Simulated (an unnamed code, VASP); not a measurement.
**One calculation of GaAs, two programs**

The input INCAR:

```
  PREC = Accurate
  ENCUT = 450
  EDIFF = 1E-7
  ISMEAR = 0
  SIGMA = 0.02
  LREAL = F
  LASPH = T
  NELM = 120
  ALGO = Normal
  ISIF = 2
  LWAVE = F
  LCHARG = F
  GGA = PS
  IBRION = 2
  NSW = 60
  EDIFFG = -0.002
  GGA_COMPAT = F
  NELMIN = 4
```

KPOINTS

```
regular mesh
0
Gamma
  9 9 9
```

POSCAR

```
GaAs
1.0
   -0.0222051200      2.8123256893      2.8123256893
    2.8123256893     -0.0222051200      2.8123256893
    2.8123256893      2.8123256893     -0.0222051200
Ga As
1 1
Direct
   -0.0006006619     -0.0006006619     -0.0006006619
    0.2506006619      0.2506006619      0.2506006619
```

Input for the unnamed code:

```yaml
crystal:
  lattice:
    - [-0.02220512, 2.8123256893, 2.8123256893]
    - [2.8123256893, -0.02220512, 2.8123256893]
    - [2.8123256893, 2.8123256893, -0.02220512]
  atoms:
    - { symbol: Ga, position: [-0.0006006619, -0.0006006619, -0.0006006619] }
    - { symbol: As, position: [0.2506006619, 0.2506006619, 0.2506006619] }
basis:
  ecutwfc: 420
kpoints:
  mp_grid: { grid: [9, 9, 9] }
hamiltonian:
  xc: pbesol
scf:
  occupations: { method: gaussian, width: 0.02 }
output:
  forces: true
  stress: true
  eigenvalues: true
relax:
  adjacent_minimum: "off"
  f_tol: 0.002
  max_steps: 40
```

Change from the starting cell: strained cell.

Alike in both runs: task relaxation of the atoms; functional PBEsol; k mesh 9 × 9 × 9; occupations gaussian, width 0.02 eV; no spin polarisation.

|  | VASP | unnamed code |
| --- | --- | --- |
| version | VASP 6.6.1 | unnamed code |
| potentials or method | VASP PAW PBE potentials, release 64 (Ga_d, As), cutoff 450 eV | scalar-relativistic, plane waves, PAW |
| valence electrons in the cell | 18 | 28 |

|  | VASP | unnamed code | unnamed code less VASP |
| --- | --- | --- | --- |
| gap on the k mesh at the Fermi level, each at its own relaxed structure (eV) | 0.42 | 0.41 | -0.014 |

VASP's potentials were made for PBE, not for PBEsol. VASP's potentials hold 18 valence electrons a cell and the unnamed code's 28, so a difference there can come from the potentials and not from the codes. The unnamed code's warnings: stress scf threshold loose.

Run times:

- unnamed code: 4.7 s of wall time on 4 threads of an AMD EPYC 7R43 (Zen 3), started by `dft run input.yaml --threads 4 --pin off --max-ram 10240MiB --backend cpu --events-out ev --progress --plain --runs-dir out`.

Each run was timed once on a host shared with other jobs, which can slow it. The unnamed code's time covers its whole relaxation, of 2 steps. The unnamed code was a development build.
